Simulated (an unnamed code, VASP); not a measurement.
# One calculation of Cu, two programs

Contents of INCAR:

```
PREC = Accurate ; ENCUT = 520
EDIFF = 1E-7 ; ISMEAR = 0
SIGMA = 0.15 ; LREAL = F
LASPH = T ; NELM = 80
ALGO = Fast ; ISIF = 2
LWAVE = F ; LCHARG = F
GGA = PS ; NBANDS = 18
```

File KPOINTS:

```
regular mesh
0
Gamma
  24 24 12
```

POSCAR

```
Cu
1.0
    2.5721081199      0.0000000000      0.0000000000
   -1.2860540599      2.1945920917      0.0000000000
    0.0000000000      0.0000000000      4.1125710000
Cu
2
Direct
    0.3333333333      0.6666666667      0.2500000000
    0.6666666667      0.3333333333      0.7500000000
```

Input for the unnamed code:

```yaml
crystal:
  lattice:
    - [2.5721081199, 0.0, 0.0]
    - [-1.2860540599, 2.1945920917, 0.0]
    - [0.0, 0.0, 4.112571]
  atoms:
    - { symbol: Cu, position: [0.3333333333, 0.6666666667, 0.25] }
    - { symbol: Cu, position: [0.6666666667, 0.3333333333, 0.75] }
basis:
  ecutwfc: 420
kpoints:
  mp_grid: { grid: [24, 24, 12] }
hamiltonian:
  xc: pbesol
scf:
  occupations: { method: gaussian, width: 0.15 }
output:
  forces: true
  stress: true
  eigenvalues: true
```

Change from the starting cell: strain +0.0150 x Voigt [1, 0, 0, 0, 0, 0], atoms carried along.

Alike in both runs: task single point; functional PBEsol; k mesh 24 × 24 × 12; occupations gaussian, width 0.15 eV; no spin polarisation.

|  | VASP | unnamed code |
| --- | --- | --- |
| version | VASP 6.6.1 | unnamed code |
| potentials or method | VASP PAW PBE potentials, release 64 (Cu) | scalar-relativistic, plane waves, PAW |
| plane-wave cutoff (eV) | 520 | 420 |
| valence electrons in the cell | 22 | 38 |

```tsv
	VASP	unnamed code	unnamed code less VASP
gap on the k mesh at the Fermi level (eV)	none	none	-
pressure (GPa)	-3.0	-3.8	-0.77
traceless stress, the component that is largest in VASP (GPa)	2.11	2.12	+0.008
rms of the force components (eV/Å)	0.016	0.016	+0.0005
```

VASP's potentials were made for PBE, not for PBEsol. Atom by atom the forces differ by 0.000 eV/Å (rms over components). A gap of «none» marks a metal or a gap that the smearing closes. With one functional, cell and mesh, what is left measures potentials, basis and numerics. VASP's potentials hold 22 valence electrons a cell and the unnamed code's 38, so a difference there can come from the potentials and not from the codes.

How long it took:

- unnamed code: 26 s of wall time on 1 thread of an Intel Xeon Platinum 8259CL (Skylake/Cascade Lake), started by `dft run input.yaml --threads 1 --pin off --max-ram 2560MiB --backend cpu --events-out ev --progress --plain --runs-dir out`.

Each time is that of a single run on a host shared with other jobs, which can slow it. A run may also have computed things that aren't shown. The unnamed code was a development build.
